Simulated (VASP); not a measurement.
Set up this calculation in VASP 6.6.1, as the native input.

```yaml
Task: single point
Functional: PBE
Dispersion: D3(BJ)
Potentials_or_basis: VASP PAW PBE potentials, release 64 (Si, Ge_d)
Cutoff: 410 eV
k_mesh: 9 × 9 × 1
Occupations: gaussian, width 0.1 eV
Spin: no spin polarisation
Dipole_correction: yes
Further_INCAR_settings: ALGO = Normal; EDIFF = 1e-06; NBANDS = 26; NELMDL = -8
```

The structure of SiGe lies in POSCAR:

```
SiGe
1.0
    3.9206516688      0.0000000000      0.0000000000
   -1.9603258344      3.3953839446      0.0000000000
    0.0000000000      0.0000000000     18.6760188852
Si Ge
2 2
Direct
    0.3333333333      0.6666666667      0.2724354411
    0.0000000000      1.5000000000      0.5180985811
    0.6666666667      0.3333333333      0.2409507094
    0.3333333333      1.1666666667      0.4866138495
```

This cell differs from its parent crystal: layers slid over each other.

The input as run:

INCAR

```
PREC     = Accurate       # precision mode
ENCUT    = 410            # plane-wave cutoff, eV
EDIFF    = 1E-6           # SCF threshold, eV
ISMEAR   = 0              # smearing method
SIGMA    = 0.1            # smearing width, eV
LREAL    = F              # projectors in reciprocal space
LASPH    = T              # aspherical terms in the spheres
NELM     = 120            # most SCF steps
ALGO     = Normal         # electronic algorithm
ISIF     = 2              # what is computed and relaxed
LWAVE    = F              # write WAVECAR
LCHARG   = F              # write CHGCAR
LDIPOL   = T            
IDIPOL   = 3            
DIPOL    = 0.5 0.5 0.380
GGA      = PE             # functional
IVDW     = 12             # dispersion correction
NBANDS   = 26             # bands
GGA_COMPAT= F            
NELMDL   = -8
```

KPOINTS

```
Automatic mesh
0
Gamma
  9 9 1
```

Potentials or basis: VASP PAW PBE potentials, release 64 (Si, Ge_d).

Launch:

```console
$ cat potpaw_PBE.64/Si/POTCAR potpaw_PBE.64/Ge_d/POTCAR > POTCAR
$ mpirun -np 1 vasp_std > vasp.out
```

It gave:

```
Largest force              : 0.117 eV/Å
Band gap on the k mesh     : 0.46 eV
Dispersion energy per atom : -0.218 eV
```

Caveat: the cell differs from its parent crystal (layers slid over each other); semilocal functionals underestimate gaps, and a narrow one can read as zero.

Wall time 5.7 min on 1 thread of Intel Xeon 8259CL, with other jobs on the host, peak memory 0.36 GiB.
